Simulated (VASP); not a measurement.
# SrTiO3 (Pm-3m) in VASP: a series of runs

Runs on SrTiO3. Level: PBE. Tasks: single point, relaxation of cell and atoms.

Everything below comes from runs of VASP 6.6.1. Logs are shortened: lines on timing, memory, paths and dates and some standing lists are left out, and cuts for length are marked.

## (1) The cell of the first run

Symmetry: Pm-3m, No. 221, cubic system. The conventional cell has a = 3.900 Å, b = 3.900 Å, c = 3.900 Å, α = 90.00°, β = 90.00°, γ = 90.00°. Within 3.6 Å of Sr (site symmetry m-3m) lie 12 O at 2.76 Å and 8 Ti at 3.38 Å. Ti (site symmetry m-3m) has 6 O at 1.95 Å within 2.6 Å. O (site symmetry 4/mmm) has 2 Ti at 1.95 Å within 2.6 Å.

## (2) Single point, PBE

Input file INCAR:

```
PREC     = Accurate       # precision mode
ENCUT    = 600            # plane-wave cutoff, eV
EDIFF    = 1E-6           # SCF threshold, eV
ISMEAR   = 0              # smearing method
SIGMA    = 0.1            # smearing width, eV
LREAL    = False          # projectors in reciprocal space
LASPH    = True           # aspherical terms in the spheres
NELM     = 120            # most SCF steps
ALGO     = Normal         # electronic algorithm
ISIF     = 2              # what is computed and relaxed
LWAVE    = False          # write WAVECAR
LCHARG   = False          # write CHGCAR
GGA      = PE             # functional
NBANDS   = 28             # bands
GGA_COMPAT= False
```

Input file KPOINTS:

```
Automatic mesh
0
Gamma
  6 6 6
```

Input file POSCAR:

```
SrTiO3
1.0
    3.9000000000      0.0000000000      0.0000000000
    0.0000000000      3.9000000000      0.0000000000
    0.0000000000      0.0000000000      3.9000000000
Sr Ti O
1 1 3
Direct
    0.0000000000      0.0000000000      0.0000000000
    0.5000000000      0.5000000000      0.5000000000
    0.5000000000      0.5000000000      0.0000000000
    0.0000000000      0.5000000000      0.5000000000
    0.5000000000      0.0000000000      0.5000000000
```

Potentials or basis: VASP PAW PBE potentials, release 64 (Sr_sv, Ti_sv, O).

On the command line:

```console
cat potpaw_PBE.64/Sr_sv/POTCAR potpaw_PBE.64/Ti_sv/POTCAR potpaw_PBE.64/O/POTCAR > POTCAR
mpirun -np 1 vasp_std > vasp.out
```

OUTCAR:

```text
PREC = Accurate
   ENCUT = 600
   EDIFF = 1E-6
   ISMEAR = 0
   LREAL = False
   LASPH = True
   NELM = 120
   ISIF = 2
   GGA = PE

 ion  position               nearest neighbor table
   1  0.000  0.000  0.000-   3 2.76   4 2.76   5 2.76   4 2.76   5 2.76   3 2.76   4 2.76   4 2.76
                             3 2.76   5 2.76   5 2.76   3 2.76   2 3.38   2 3.38   2 3.38   2 3.38
   2  0.500  0.500  0.500-   3 1.95   4 1.95   5 1.95   3 1.95   5 1.95   4 1.95   1 3.38   1 3.38
                             1 3.38   1 3.38   1 3.38   1 3.38   1 3.38   1 3.38
   3  0.500  0.500  0.000-   2 1.95   2 1.95   1 2.76   1 2.76   1 2.76   1 2.76
   4  0.000  0.500  0.500-   2 1.95   2 1.95   1 2.76   1 2.76   1 2.76   1 2.76
   5  0.500  0.000  0.500-   2 1.95   2 1.95   1 2.76   1 2.76   1 2.76   1 2.76

  LATTYP: Found a simple cubic cell.
 ALAT       =     3.9000000000

  Lattice vectors:

 A1 = (   3.9000000000,   0.0000000000,   0.0000000000)
 A2 = (   0.0000000000,   3.9000000000,   0.0000000000)
 A3 = (   0.0000000000,   0.0000000000,   3.9000000000)

Analysis of symmetry for initial positions (statically):
=====================================================================
 Subroutine PRICEL returns:
 Original cell was already a primitive cell.

 Routine SETGRP: Setting up the symmetry group for a
 simple cubic supercell.

 Subroutine GETGRP returns: Found 48 space group operations
 (whereof 48 operations were pure point group operations)
 out of a pool of 48 trial point group operations.

The static configuration has the point symmetry O_h .

Analysis of symmetry for dynamics (positions and initial velocities):
=====================================================================
 Subroutine PRICEL returns:
 Original cell was already a primitive cell.

 Routine SETGRP: Setting up the symmetry group for a
 simple cubic supercell.

 Subroutine GETGRP returns: Found 48 space group operations
 (whereof 48 operations were pure point group operations)
 out of a pool of 48 trial point group operations.

The dynamic configuration has the point symmetry O_h .

 Subroutine INISYM returns: Found 48 space group operations
 (whereof 48 operations are pure point group operations),
 and found     1 'primitive' translations

----------------------------------------------------------------------------------------

                                     Primitive cell

  volume of cell :      59.3190

  direct lattice vectors                    reciprocal lattice vectors
     3.900000000  0.000000000  0.000000000     0.256410256  0.000000000  0.000000000
     0.000000000  3.900000000  0.000000000     0.000000000  0.256410256  0.000000000
     0.000000000  0.000000000  3.900000000     0.000000000  0.000000000  0.256410256

  length of vectors
     3.900000000  3.900000000  3.900000000     0.256410256  0.256410256  0.256410256

  position of ions in fractional coordinates (direct lattice)
     0.000000000  0.000000000  0.000000000
     0.500000000  0.500000000  0.500000000
     0.500000000  0.500000000  0.000000000
     0.000000000  0.500000000  0.500000000
     0.500000000  0.000000000  0.500000000

  ion indices of the primitive-cell ions
   primitive index   ion index
                 1           1
                 2           2
                 3           3
                 4           4
                 5           5

----------------------------------------------------------------------------------------

 KPOINTS: Automatic mesh

Automatic generation of k-mesh.
 Grid dimensions read from file:
 generate k-points for:    6    6    6

 Generating k-lattice:

  Cartesian coordinates                     Fractional coordinates (reciprocal lattice)
     0.042735043  0.000000000  0.000000000     0.166666667  0.000000000  0.000000000
     0.000000000  0.042735043  0.000000000     0.000000000  0.166666667  0.000000000
     0.000000000  0.000000000  0.042735043     0.000000000  0.000000000  0.166666667

  Length of vectors
     0.042735043  0.042735043  0.042735043

  Shift w.r.t. Gamma in fractional coordinates (k-lattice)
     0.000000000  0.000000000  0.000000000

 Subroutine IBZKPT returns following result:
 ===========================================

 Found     20 irreducible k-points:

 Following reciprocal coordinates:
            Coordinates               Weight
  0.000000  0.000000  0.000000      1.000000
  0.166667  0.000000  0.000000      6.000000
  0.333333  0.000000  0.000000      6.000000
  0.500000  0.000000  0.000000      3.000000
  0.166667  0.166667  0.000000     12.000000
  0.333333  0.166667  0.000000     24.000000
[... 12 lines left out ...]
  0.500000  0.500000  0.333333      6.000000
  0.500000  0.500000  0.500000      1.000000
   k-points           NKPTS =     20   k-points in BZ     NKDIM =     20   number of bands    NBANDS=     28
   number of dos      NEDOS =    301   number of ions     NIONS =      5
   total plane-waves  NPLWV =  32768
   dimension x,y,z NGX =    32 NGY =   32 NGZ =   32
   dimension x,y,z NGXF=    64 NGYF=   64 NGZF=   64
   ions per type =               1   1   3
   NGX,Y,Z   is equivalent  to a cutoff of  13.64, 13.64, 13.64 a.u.
   NGXF,Y,Z  is equivalent  to a cutoff of  27.28, 27.28, 27.28 a.u.
 SYSTEM =  unknown system
   PREC   = accura    normal or accurate (medium, high low for compatibility)
   ISTART =      0    job   : 0-new  1-cont  2-samecut
   ICHARG =      2    charge: 1-file 2-atom 10-const
   ISPIN  =      1    spin polarized calculation?
   LNONCOLLINEAR =      F non collinear calculations
   LSORBIT =      F    spin-orbit coupling
   LASPH  =      T    aspherical Exc in radial PAW
   ENCUT  =  600.0 eV  44.10 Ry    6.64 a.u.   7.79  7.79  7.79*2*pi/ulx,y,z
   NELM   =    120;   NELMIN=  2; NELMDL= -5     # of ELM steps
   EDIFF  = 0.1E-05   stopping-criterion for ELM
   LREAL  =      F    real-space projection
   EDIFFG = 0.1E-04   stopping-criterion for IOM
   NSW    =      0    number of steps for IOM
   IBRION =     -1    ionic relax: 0-MD 1-quasi-New 2-CG
   NFREE  =      0    steps in history (QN), initial steepest desc. (CG)
   ISIF   =      2    stress and relaxation
   ISYM   =      2    0-nonsym 1-usesym 2-fastsym
   POTIM  = 0.5000    time-step for ionic-motion
   TEBEG  =    0.0;   TEEND  =   0.0 temperature during run
   PSTRESS=    0.0 pullay stress
   NELECT =      40.0000    total number of electrons
   NUPDOWN=      -1.0000    fix difference up-down
   EMIN   =  10.00;   EMAX   =-10.00  energy-range for DOS
   EFERMI =   0.00;   METHOD = LEGACY
   ISMEAR =     0;   SIGMA  =   0.10  broadening in eV -4-tet -1-fermi 0-gaus
   EFERMI_NEDOS =   21; number of points for ismear=-14 and -15
   IALGO  =     38    algorithm
   IMIX   =      4    mixing-type and parameters
     AMIX     =   0.40;   BMIX     =  1.00
     AMIX_MAG =   1.60;   BMIX_MAG =  1.00
  volume/ion in A,a.u.               =      11.86        80.06
  Fermi-wavevector in a.u.,A,eV,Ry     =   1.435589  2.712870 28.040474  2.060917
  Thomas-Fermi vector in A             =   2.554871
   LORBIT       =      0    0 simple, 1 ext, 2 COOP (PROOUT), +10 PAW based schemes
   GGA     = PE    functional components
   LHFCALC =     F    Hartree Fock is set to
   AEXX    =    0.0000 exact exchange contribution
   IVDW    =     0    specifies the selected vdW correction
   LEPSILON=     F    determine dielectric tensor
   LRPA    =     F    only Hartree local field effects (RPA)
 non-spin polarized calculation
 Gauss-broadening in eV      SIGMA  =   0.10
  energy-cutoff  :      600.00
  volume of cell :       59.32
 maximum number of plane-waves:      2008
 NGX is ok and might be reduce to    32
   NGX = 15   NGY = 15   NGZ = 15

 number of electron      39.9999980 magnetization

 Free energy of the ion-electron system (eV)
  ---------------------------------------------------
  ext. energy  EPLUGINS =         0.00000000
  ---------------------------------------------------
  free energy    TOTEN  =       -40.07471195 eV

  energy without entropy =      -40.07471195  energy(sigma->0) =      -40.07471195

 E-fermi :   4.7571     XC(G=0): -11.2910

 val. band max:        4.1955472583   @ k =   0.5000   0.5000   0.5000
 cond. band min:       6.0586428748   @ k =   0.0000   0.0000   0.0000
 fundamental gap:      1.8630956166
 Fermi energy:         4.7570826340

 k-point     1 :       0.0000    0.0000    0.0000
  band No.  band energies     occupation
      1     -52.2538      2.00000
      2     -28.5818      2.00000
      3     -28.5028      2.00000
      4     -28.5028      2.00000
      5     -28.5028      2.00000
      6     -13.2469      2.00000
[... 20 lines left out ...]
     27       9.6032      0.00000
     28      10.4425      0.00000

 k-point     2 :       0.1667    0.0000    0.0000
  band No.  band energies     occupation
      1     -52.2534      2.00000
      2     -28.6124      2.00000
      3     -28.5021      2.00000
      4     -28.5021      2.00000
      5     -28.4843      2.00000
      6     -13.2660      2.00000
[... 20 lines left out ...]
     27      10.0763      0.00000
     28      11.0923      0.00000

 k-point     3 :       0.3333    0.0000    0.0000
  band No.  band energies     occupation
      1     -52.2526      2.00000
      2     -28.6603      2.00000
      3     -28.5006      2.00000
      4     -28.5006      2.00000
      5     -28.4604      2.00000
      6     -13.3916      2.00000
[... 20 lines left out ...]
     27      11.0643      0.00000
     28      12.3197      0.00000

 k-point     4 :       0.5000    0.0000    0.0000
  band No.  band energies     occupation
      1     -52.2522      2.00000
      2     -28.6817      2.00000
      3     -28.4999      2.00000
      4     -28.4999      2.00000
      5     -28.4507      2.00000
      6     -13.4741      2.00000
[... 454 lines left out ...]
     27      12.0615      0.00000
     28      12.3506      0.00000

 k-point    19 :       0.5000    0.5000    0.3333
  band No.  band energies     occupation
      1     -52.2495      2.00000
      2     -28.5704      2.00000
      3     -28.5704      2.00000
      4     -28.5515      2.00000
      5     -28.5243      2.00000
      6     -12.0843      2.00000
[... 20 lines left out ...]
     27      12.0729      0.00000
     28      12.6162      0.00000

 k-point    20 :       0.5000    0.5000    0.5000
  band No.  band energies     occupation
      1     -52.2491      2.00000
      2     -28.5695      2.00000
      3     -28.5695      2.00000
      4     -28.5695      2.00000
      5     -28.5197      2.00000
      6     -11.8961      2.00000
[... 20 lines left out ...]
     27      12.6163      0.00000
     28      12.6163      0.00000

------------------------ aborting loop because EDIFF is reached ----------------------------------------

  FORCE on cell =-STRESS in cart. coord.  units (eV):
  Direction    XX          YY          ZZ          XY          YZ          ZX
  --------------------------------------------------------------------------------------
  -------------------------------------------------------------------------------------
  Total        2.0408505      2.0408505      2.0408505      0.0000000      0.0000000     -0.0000000
  in kB       55.1223801     55.1223801     55.1223801      0.0000000      0.0000000     -0.0000000
  external PRESSURE =      55.1223801 kB  Pullay stress =       0.0000000 kB

 VOLUME and BASIS-vectors are now :
 -----------------------------------------------------------------------------
  energy-cutoff  :      600.00
  volume of cell :       59.32
      direct lattice vectors                 reciprocal lattice vectors
     3.900000000  0.000000000  0.000000000     0.256410256  0.000000000  0.000000000
     0.000000000  3.900000000  0.000000000     0.000000000  0.256410256  0.000000000
     0.000000000  0.000000000  3.900000000     0.000000000  0.000000000  0.256410256

 POSITION                                       TOTAL-FORCE (eV/Angst)
 -----------------------------------------------------------------------------------
      0.00000      0.00000      0.00000         0.000000      0.000000      0.000000
      1.95000      1.95000      1.95000         0.000000      0.000000      0.000000
      1.95000      1.95000      0.00000         0.000000      0.000000      0.000000
      0.00000      1.95000      1.95000         0.000000      0.000000      0.000000
      1.95000      0.00000      1.95000         0.000000      0.000000      0.000000
 -----------------------------------------------------------------------------------
    total drift:                                0.000000     -0.000000     -0.000000

  FREE ENERGIE OF THE ION-ELECTRON SYSTEM (eV)
  ---------------------------------------------------
  free  energy   TOTEN  =       -40.0747119537 eV

  energy  without entropy=      -40.0747119537  energy(sigma->0) =      -40.07471195
```

Wall time 49 s (1 thread of Intel Xeon 8259CL, shared host); peak memory 0.2 GiB.

What came out:

| Item | Value |
| --- | --- |
| Free energy | -40.0747 eV |
| Pressure | 5.5 GPa |
| Band gap on the k mesh | 1.86 eV (least direct gap 2.22 eV) |

Caveat: the cell stands under pressure. A k mesh can miss the band edges.

## (3) Single point, PBE

This run uses another cell than the first one, of 12.20 Å³/atom.

Input file INCAR:

```
ALGO = Normal
EDIFF = 1E-6
ENCUT = 600
GGA = PE
GGA_COMPAT = F
ISIF = 2
ISMEAR = 0
LASPH = T
LCHARG = F
LREAL = F
LWAVE = F
NBANDS = 28
NELM = 120
PREC = Accurate
SIGMA = 0.02
```

Input file KPOINTS:

```
k-points
0
Gamma
  8 8 8
```

Edit POSCAR of step 2 so:

```diff
@@ -2,5 +2,5 @@
 1.0
-    3.9000000000      0.0000000000      0.0000000000
-    0.0000000000      3.9000000000      0.0000000000
-    0.0000000000      0.0000000000      3.9000000000
+    3.9365171072      0.0000000000      0.0000000000
+    0.0000000000      3.9365171072      0.0000000000
+    0.0000000000      0.0000000000      3.9365171072
 Sr Ti O
```

Potentials or basis: VASP PAW PBE potentials, release 64 (Sr_sv, Ti_sv, O).

On the command line:

```console
cat potpaw_PBE.64/Sr_sv/POTCAR potpaw_PBE.64/Ti_sv/POTCAR potpaw_PBE.64/O/POTCAR > POTCAR
mpirun -np 1 vasp_std > vasp.out
```

Run time: 95 s. Hardware: 1 thread of Intel Xeon 8259CL, shared host; peak memory 0.23 GiB.

Results (log left out):

| Item | Value |
| --- | --- |
| Free energy | -40.1098 eV |
| Pressure | 0.4 GPa |
| Band gap on the k mesh | 1.81 eV (least direct gap 2.18 eV) |

Levels at points of the mesh, in eV from the valence-band top:
```
           k point  band 16  band 17  band 18  band 19  band 20  band 21  band 22  band 23  band 24  band 25
(0.00, 0.00, 0.00)    -1.13    -1.13    -0.37    -0.37    -0.37     1.81     1.81     1.81     4.14     4.14
(0.50, 0.00, 0.00)    -2.29    -2.29    -1.91    -0.73    -0.73     1.97     3.66     3.66     4.15     6.28
(0.50, 0.50, 0.00)    -2.77    -1.74    -1.54    -1.54    -0.09     3.66     3.66     4.11     5.08     7.77
(0.50, 0.50, 0.50)    -3.67    -3.67     0.00     0.00     0.00     4.31     4.31     4.31     6.85     6.85
```

## (4) Single point, PBE

This run uses another cell than the first one, of 12.20 Å³/atom.

Input file INCAR:

```
SYSTEM = SrTiO3
  PREC = Accurate
  ENCUT = 600
  EDIFF = 1E-6
  ISMEAR = 0
  SIGMA = 0.02
  LREAL = .False.
  LASPH = .True.
  NELM = 120
  ALGO = Normal
  ISIF = 2
  LWAVE = .False.
  LCHARG = .False.
  GGA = PE
  NBANDS = 28
  GGA_COMPAT = .False.
```

Input file KPOINTS:

```
regular mesh
0
Gamma
  8 8 8
  0 0 0
```

POSCAR is that of step 3.

On the command line:

```console
cat potpaw_PBE.64/Sr_sv/POTCAR potpaw_PBE.64/Ti_sv/POTCAR potpaw_PBE.64/O/POTCAR > POTCAR
mpirun -np 1 vasp_std > vasp.out
```

Run time: 94 s. Hardware: 1 thread of Intel Xeon 8259CL, shared host; peak memory 0.23 GiB.

It converged, with:

| Property | Result |
| --- | --- |
| Free energy | -40.1098 eV |
| Pressure | 0.4 GPa |
| Band gap on the k mesh | 1.81 eV (least direct gap 2.18 eV) |

Levels at points of the mesh, in eV from the valence-band top:
```
           k point  band 18  band 19  band 20  band 21  band 22  band 23
(0.00, 0.00, 0.00)    -0.37    -0.37    -0.37     1.81     1.81     1.81
(0.50, 0.00, 0.00)    -1.91    -0.73    -0.73     1.97     3.66     3.66
(0.50, 0.50, 0.00)    -1.54    -1.54    -0.09     3.66     3.66     4.11
(0.50, 0.50, 0.50)     0.00     0.00     0.00     4.31     4.31     4.31
```

## (5) Relaxation of cell and atoms, PBE

Input file INCAR:

```
PREC = Accurate
ENCUT = 600
EDIFF = 1E-7
ISMEAR = 0
SIGMA = 0.02
LREAL = False
LASPH = True
NELM = 120
ALGO = Normal
ISIF = 3
LWAVE = False
LCHARG = False
GGA = PE
IBRION = 2
NSW = 100
EDIFFG = -0.002
GGA_COMPAT = False
NELMIN = 4
```

Input file KPOINTS:

```
regular mesh
0
Gamma
  8 8 8
```

Edit POSCAR of step 4 so:

```diff
@@ -2,5 +2,5 @@
 1.0
-    3.9365171072      0.0000000000      0.0000000000
-    0.0000000000      3.9365171072      0.0000000000
-    0.0000000000      0.0000000000      3.9365171072
+    3.9000000000      0.0000000000      0.0000000000
+    0.0000000000      3.9000000000      0.0000000000
+    0.0000000000      0.0000000000      3.9000000000
 Sr Ti O
```

On the command line:

```console
cat potpaw_PBE.64/Sr_sv/POTCAR potpaw_PBE.64/Ti_sv/POTCAR potpaw_PBE.64/O/POTCAR > POTCAR
mpirun -np 1 vasp_std > vasp.out
```

Run time: 3.8 min. Hardware: 1 thread of Intel Xeon 8259CL, shared host; peak memory 0.23 GiB.

It converged, with:

- Free energy: -40.1064 eV
- Relaxed volume: 12.23 Å³/atom
- Relaxed cell: a = 3.940 Å, b = 3.940 Å, c = 3.940 Å, α = 90.00°, β = 90.00°, γ = 90.00°
- Space group after relaxing (to 0.1 Å): Pm-3m (No. 221)
- Energy gained by relaxing: 6.2 meV/atom
- Ionic steps: 3
- Pressure after relaxing: 0.0 GPa
- Band gap on the k mesh: 1.81 eV (least direct gap 2.18 eV)

The path:
| step | energy change (eV) | largest force (eV/Å) | pressure (GPa) | volume (Å³) |
| --- | --- | --- | --- | --- |
| 1 | 0.0000 | 0.0000 | 5.52 | 59.32 |
| 2 | -0.0063 | 0.0000 | -4.44 | 62.90 |
| 3 | -0.0310 | 0.0000 | -0.02 | 61.17 |

Final structure:
```cif
data_structure
_symmetry_space_group_name_H-M 'P 1'
_symmetry_Int_Tables_number 1
_cell_length_a 3.9402
_cell_length_b 3.9402
_cell_length_c 3.9402
_cell_angle_alpha 90.000
_cell_angle_beta 90.000
_cell_angle_gamma 90.000
_cell_volume 61.17
loop_
_atom_site_label
_atom_site_type_symbol
_atom_site_fract_x
_atom_site_fract_y
_atom_site_fract_z
_atom_site_occupancy
Sr1 Sr 0.00000 0.00000 0.00000 1
Ti1 Ti 0.50000 0.50000 0.50000 1
O1 O 0.50000 0.50000 0.00000 1
O2 O 0.00000 0.50000 0.50000 1
O3 O 0.50000 0.00000 0.50000 1
```

Levels at points of the mesh, in eV from the valence-band top:
```csv
k point,band 16,band 17,band 18,band 19,band 20,band 21,band 22,band 23,band 24
"(0.00, 0.00, 0.00)",-1.13,-1.13,-0.37,-0.37,-0.37,1.81,1.81,1.81,4.12
"(0.50, 0.00, 0.00)",-2.29,-2.29,-1.90,-0.73,-0.73,1.96,3.64,3.64,4.13
"(0.50, 0.50, 0.00)",-2.76,-1.74,-1.54,-1.54,-0.09,3.65,3.65,4.09,5.05
"(0.50, 0.50, 0.50)",-3.66,-3.66,0.00,0.00,0.00,4.29,4.29,4.29,6.84
```

A k mesh can miss the band edges.

## (6) Overview

```csv
task,cell,k mesh,smearing,gap on the mesh (eV),pressure (GPa)
single point,"a = 3.900 Å, 5 atoms",6 × 6 × 6,gaussian 0.1 eV,1.86,5.5
single point,"a = 3.937 Å, 5 atoms",8 × 8 × 8,gaussian 0.02 eV,1.81,0.4
relaxation of cell and atoms,"relaxed from a = 3.900 Å, 5 atoms",8 × 8 × 8,gaussian 0.02 eV,1.81,0.0
```

Alike in all rows: level PBE; potentials or basis VASP PAW PBE potentials, release 64 (Sr_sv, Ti_sv, O); no spin polarisation; cutoff (eV) 600.

Caveats: the cell stands under pressure (at least some runs).

Absolute energies hang on the potentials; compare differences alone.
